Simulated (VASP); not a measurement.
Wanted: the native input for a VASP 6.6.1 run.

- Task: single point
- Functional: PBE
- Potentials or basis: VASP PAW PBE potentials, release 64 (Cd, In_d, O)
- Cutoff: 600 eV
- k mesh: 6 × 6 × 6
- Occupations: gaussian, width 0.1 eV
- Spin: collinear spin, ferromagnetic start
- Starting moments: [0.0, 0.0, 0.0, 1.0, 1.0, 1.0, 1.0] μB
- Dipole correction: no
- Further INCAR settings: ALGO = Normal; EDIFF = 1e-06; NBANDS = 44

The structure of CdIn2O4 lies in POSCAR:

```
CdIn2O4
1.0
    1.8244350463      1.0533380651      9.0958267330
   -1.8244350463      1.0533380651      9.0958267330
    0.0000000000     -2.1066761302      9.0958267330
Cd In O
1 2 4
Direct
    0.0000000000      0.0000000000      0.0000000000
    0.2188039793      0.2188039793      0.2188039793
    0.7811960207      0.7811960207      0.7811960207
    0.2927281497      0.2927281497      0.2927281497
    0.8664929404      0.8664929404      0.8664929404
    0.7072718503      0.7072718503      0.7072718503
    0.1335070596      0.1335070596      0.1335070596
```

The input as run:

INCAR

```
  ALGO = Normal
  EDIFF = 1E-6
  ENCUT = 600
  GGA = PE
  GGA_COMPAT = False
  ISIF = 2
  ISMEAR = 0
  ISPIN = 2
  LASPH = True
  LCHARG = False
  LORBIT = 11
  LREAL = False
  LWAVE = False
  MAGMOM = 0 0 0 1 1 1 1
  NBANDS = 44
  NELM = 200
  PREC = Accurate
  SIGMA = 0.1
```

KPOINTS

```
k-points
0
Gamma
  6 6 6
```

Potentials or basis: VASP PAW PBE potentials, release 64 (Cd, In_d, O).

The run is started by

```console
$ cat potpaw_PBE.64/Cd/POTCAR potpaw_PBE.64/In_d/POTCAR potpaw_PBE.64/O/POTCAR > POTCAR
$ mpirun -np 1 vasp_std > vasp.out
```

Results of the run:

* Pressure: 0.6 GPa
* Largest force: 0.058 eV/Å
* Band gap on the k mesh: zero (filled and empty bands overlap)
* Net moment: 0.00 μB per cell
* Valence electrons inside the program's atomic spheres: Cd 10.16; In 11.38; O 4.92, 4.99 (each value once)

Caveat: spin-orbit coupling is left out, which moves the levels of the heavy elements.

It took 56 min on 1 thread of Intel(R) Xeon(R) Platinum 8259CL CPU @ 2.50GHz (Skylake/Cascade Lake), with other jobs on the host, peak memory 1.4 GiB.
